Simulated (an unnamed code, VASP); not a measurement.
## MnW3Se8: VASP beside the unnamed code

Contents of INCAR:

```
SYSTEM = MnW3Se8
PREC = Accurate ; ENCUT = 500
EDIFF = 1E-6 ; ISMEAR = 0
SIGMA = 0.05 ; LREAL = .FALSE.
LASPH = .TRUE. ; NELM = 120
ALGO = Normal ; ISIF = 2
LWAVE = .FALSE. ; LCHARG = .FALSE.
GGA = PS ; NBANDS = 121
GGA_COMPAT = .FALSE.
```

KPOINTS

```
regular mesh
0
G
  3 3 2
  0 0 0
```

Contents of POSCAR:

```
MnW3Se8
1.0
    6.5799969000      0.0000000000      0.0000000000
   -3.2899985000      5.6984445000      0.0000000000
    0.0000000000      0.0000000000     12.9700000000
Mn W Se
2 6 16
Direct
    0.1932448651      0.3466224326      0.2500000000
    0.1932448651      0.8466224326      0.2500000000
    0.6541781583      0.3270890792      0.2500000000
    0.6541781583      0.8270890792      0.2500000000
    0.3310790196      0.1655395098      0.7500000000
    0.3310790196      0.6655395098      0.7500000000
    0.8303315974      0.1651657987      0.7500000000
    0.8303315974      0.6651657987      0.7500000000
    0.1639313178      0.3319656589      0.6217238472
    0.1639313178      0.8319656589      0.6217238472
    0.6642947842      0.3321473921      0.6213850818
    0.6642947842      0.8321473921      0.6213850818
    0.3375068795      0.1687534397      0.1168725138
    0.3375068795      0.6687534397      0.1168725138
    0.8298501983      0.1649250991      0.1244038377
    0.8298501983      0.6649250991      0.1244038377
    0.1639313178      0.3319656589      0.8782761528
    0.1639313178      0.8319656589      0.8782761528
    0.6642947842      0.3321473921      0.8786149182
    0.6642947842      0.8321473921      0.8786149182
    0.3375068795      0.1687534397      0.3831274862
    0.3375068795      0.6687534397      0.3831274862
    0.8298501983      0.1649250991      0.3755961623
    0.8298501983      0.6649250991      0.3755961623
```

Input for the unnamed code:

```yaml
crystal:
  lattice:
    - [6.5799969, 0.0, 0.0]
    - [-3.2899985, 5.6984445, 0.0]
    - [0.0, 0.0, 12.97]
  atoms:
    - { symbol: Mn, position: [0.1932448651, 0.3466224326, 0.25] }
    - { symbol: Mn, position: [0.1932448651, 0.8466224326, 0.25] }
    - { symbol: W, position: [0.6541781583, 0.3270890792, 0.25] }
    - { symbol: W, position: [0.6541781583, 0.8270890792, 0.25] }
    - { symbol: W, position: [0.3310790196, 0.1655395098, 0.75] }
    - { symbol: W, position: [0.3310790196, 0.6655395098, 0.75] }
    - { symbol: W, position: [0.8303315974, 0.1651657987, 0.75] }
    - { symbol: W, position: [0.8303315974, 0.6651657987, 0.75] }
    - { symbol: Se, position: [0.1639313178, 0.3319656589, 0.6217238472] }
    - { symbol: Se, position: [0.1639313178, 0.8319656589, 0.6217238472] }
    - { symbol: Se, position: [0.6642947842, 0.3321473921, 0.6213850818] }
    - { symbol: Se, position: [0.6642947842, 0.8321473921, 0.6213850818] }
    - { symbol: Se, position: [0.3375068795, 0.1687534397, 0.1168725138] }
    - { symbol: Se, position: [0.3375068795, 0.6687534397, 0.1168725138] }
    - { symbol: Se, position: [0.8298501983, 0.1649250991, 0.1244038377] }
    - { symbol: Se, position: [0.8298501983, 0.6649250991, 0.1244038377] }
    - { symbol: Se, position: [0.1639313178, 0.3319656589, 0.8782761528] }
    - { symbol: Se, position: [0.1639313178, 0.8319656589, 0.8782761528] }
    - { symbol: Se, position: [0.6642947842, 0.3321473921, 0.8786149182] }
    - { symbol: Se, position: [0.6642947842, 0.8321473921, 0.8786149182] }
    - { symbol: Se, position: [0.3375068795, 0.1687534397, 0.3831274862] }
    - { symbol: Se, position: [0.3375068795, 0.6687534397, 0.3831274862] }
    - { symbol: Se, position: [0.8298501983, 0.1649250991, 0.3755961623] }
    - { symbol: Se, position: [0.8298501983, 0.6649250991, 0.3755961623] }
basis:
  ecutwfc: 420
  ecutrho_ratio: 4
kpoints:
  mp_grid: { grid: [3, 3, 2] }
hamiltonian:
  xc: pbesol
scf:
  occupations: { method: gaussian, width: 0.05 }
  lower_state_search: "off"
  max_iter: 150
output:
  forces: true
  stress: true
  eigenvalues: true
  populations: true
  hubbard: { sites: [{ site: 0, l: d }, { site: 1, l: d }] }
```

Alike in both runs: task single point; functional PBEsol; k mesh 3 × 3 × 2; occupations gaussian, width 0.05 eV; no spin polarisation.

|  | VASP | unnamed code |
| --- | --- | --- |
| version | VASP 6.6.1 | unnamed code |
| potentials or method | VASP PAW PBE potentials, release 64 (Mn_pv, W_sv, Se) | scalar-relativistic, plane waves, PAW |
| plane-wave cutoff (eV) | 500 | 420 |
| valence electrons in the cell | 206 | 370 |

The unnamed code gave:

* gap on the k mesh at the Fermi level (eV): none
* pressure (GPa): -3.7
* traceless stress, the component that is largest in VASP (GPa): -0.66
* rms of the force components (eV/Å): 0.454

Estimate VASP's values.

gap on the k mesh at the Fermi level (eV): none; pressure (GPa): -3.4; traceless stress, the component that is largest in VASP (GPa): -0.66; rms of the force components (eV/Å): 0.448.

VASP's potentials were made for PBE, not for PBEsol. Atom by atom the forces differ by 0.024 eV/Å (rms over components). A gap of «none» marks a metal or a gap that the smearing closes. With one functional, cell and mesh, what is left measures potentials, basis and numerics. VASP's potentials hold 206 valence electrons a cell and the unnamed code's 370, so a difference there can come from the potentials and not from the codes.

The k mesh is coarse, so the values compare programs but aren't converged. Spin-orbit coupling is off throughout.

Time and hardware:

|  | VASP | unnamed code |
| --- | --- | --- |
| wall time | not given | 25 s |
| run on | 1 core | 8 threads |
| processor | Intel Xeon 8259CL | AMD EPYC 7R43 (Zen 3) |
| launch command | `mpirun -np 1 vasp_std > vasp.out` | `dft run input.yaml --threads 8 --pin off --max-ram 20480MiB --backend cpu --events-out ev --progress --plain --runs-dir out` |

Each time is that of a single run on a host shared with other jobs, which can slow it. A time includes anything else that the run computed. The unnamed code was a development build. These times show the scale of the cost.
